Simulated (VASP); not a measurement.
LiF: elastic constants with LDA

The system is LiF.

```
Li F
1.0
     0.00000    1.87131    1.87131
     1.87131    0.00000    1.87131
     1.87131    1.87131    0.00000
Li F
1 1
Direct
  0.00000 0.00000 0.00000
  0.50000 0.50000 0.50000
```

```yaml
Program: VASP 6.6.1
Task: elastic constants
Functional: LDA
Potentials_or_basis: VASP PAW LDA potentials, release 64 (Li_sv, F)
Cutoff: 600 eV
k_mesh: 10 × 10 × 10
Occupations: gaussian, width 0.01 eV
Spin: no spin polarisation
Dipole_correction: no
Ions_in_elastic_constants: relaxed
Further_INCAR_settings: ALGO = Normal; EDIFF = 1e-08; NBANDS = 12; IBRION = 6; POTIM = 0.015; NSW = 1; ISIF = 3
```

- Elastic constants C11, C12, C44: 283, 72, 81 GPa
- Voigt bulk modulus: 143 GPa
- Highest phonon frequency at Γ, LO-TO splitting left out: 460 cm⁻¹

Phonon frequencies in cm⁻¹ (negative: imaginary):
| q point | frequencies |
| --- | --- |
| (0.000, 0.000, 0.000) | 0 0 0 460 460 460 |

Elastic tensor in Voigt notation (GPa, in the Cartesian axes of the cell as first typed):
```
283  72  72   0   0   0
 72 283  72   0   0   0
 72  72 283   0   0   0
  0   0   0  81   0   0
  0   0   0   0  81   0
  0   0   0   0   0  81
```

Clamped-ion elastic tensor (GPa):
```
283  72  72   0   0   0
 72 283  72   0   0   0
 72  72 283   0   0   0
  0   0   0  81   0   0
  0   0   0   0  81   0
  0   0   0   0   0  81
```

Wall time 5.7 min on 1 thread of Intel Xeon 8259CL, on a shared host, peak memory 0.2 GiB.

On the elastic constants: the cell is under a pressure of 14.3 GPa, the mean of the first three numbers on the first "in kB" line of OUTCAR. By the convention of its IBRION = 6 tables, VASP leaves the pressure out of the nine constants of the upper-left block (C11, C12, …, C33). The slopes of stress against strain, which give the moduli and decide stability, include it. So 14.3 GPa was added to those nine, and the others, such as C44, are unchanged. That makes C11 283 GPa in place of 269, and the Voigt bulk modulus 143 GPa in place of 128.

Caveat: the cell is under stress, which shifts elastic constants; the cutoff is under 1.25 times the usual one of these potentials, so pressure, stress and relaxed cells hold a basis-set (Pulay) error.
